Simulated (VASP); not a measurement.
Write the native input for VASP 6.6.1 that does the following.

```yaml
Task: single point
Functional: PBEsol
Potentials_or_basis: VASP PAW PBE potentials, release 64 (Sr_sv)
Cutoff: 520 eV
k_mesh: 12 × 12 × 12
Occupations: fermi-dirac, width 0.15 eV
Spin: no spin polarisation
Dipole_correction: no
Further_INCAR_settings: ALGO = Normal; EDIFF = 1e-06; NBANDS = 11
```

The structure of Sr lies in POSCAR:

```
Sr
1.0
    0.0000000000      2.9695636285      2.9695636285
    2.9695636285      0.0000000000      2.9695636285
    2.9695636285      2.9695636285      0.0000000000
Sr
1
Direct
    0.0000000000      0.0000000000      0.0000000000
```

One way to write it, as run:

INCAR

```
  PREC = Accurate
  ENCUT = 520
  EDIFF = 1E-6
  ISMEAR = -1
  SIGMA = 0.15
  LREAL = F
  LASPH = T
  NELM = 60
  ALGO = Normal
  ISIF = 2
  LWAVE = F
  LCHARG = T
  GGA = PS
  LELF = T
  LVHAR = T
  NBANDS = 11
```

KPOINTS

```
regular mesh
0
Gamma
  12 12 12
```

Potentials or basis: VASP PAW PBE potentials, release 64 (Sr_sv).

Launch:

```console
$ cat potpaw_PBE.64/Sr_sv/POTCAR > POTCAR
$ mpirun -np 1 vasp_std > vasp.out
```

Results of the run:

```
Pressure               : 0.0 GPa
Band gap on the k mesh : zero (bands 5 and 6 overlap by 0.01 eV)
```

Caveat: the PAW data sets were made with another functional, which shifts forces and pressure a little.

Run time: 28 s on 1 thread of Intel Xeon 8259CL, with other jobs on the host, peak memory 0.2 GiB.
